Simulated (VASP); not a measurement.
Lu, 2 atoms in the cell. Symmetry: P6_3/mmc, No. 194, hexagonal system. Conventional cell: a = 3.503 Å, b = 3.503 Å, c = 5.551 Å, α = 90.00°, β = 90.00°, γ = 120.00°. Lu (site symmetry -6m2) has 12 Lu at 3.43 to 3.50 Å within 4.5 Å. 

```yaml
Program: VASP 6.6.1
Task: single point
Functional: RPBE
Potentials_or_basis: VASP PAW PBE potentials, release 64 (Lu)
Cutoff: 520 eV
k_mesh: 5 × 5 × 3
Occupations: fermi-dirac, width 0.05 eV
Spin: no spin polarisation
Dipole_correction: no
k_mesh_for_the_DOS: 8 × 8 × 5
Occupations_for_the_DOS: tetrahedron
Further_INCAR_settings: ALGO = Fast; EDIFF = 1e-06; NBANDS = 32
```

Potentials or basis: VASP PAW PBE potentials, release 64 (Lu).

Launch:

```sh
$ cat potpaw_PBE.64/Lu/POTCAR > POTCAR
$ cp INCAR.step1 INCAR
$ cp KPOINTS.step1 KPOINTS
$ mpirun -np 1 vasp_std > vasp.out
$ cp INCAR.step2 INCAR
$ cp KPOINTS.step2 KPOINTS
$ mpirun -np 1 vasp_std > vasp.out
```

Hardware: 1 thread of Intel Xeon 8481C (shared host).

Q: How long does it take, and how much memory?

A: It took 110 s on 1 thread of Intel Xeon 8481C, with other jobs on the host, peak memory 0.2 GiB. Counts: k points 30.
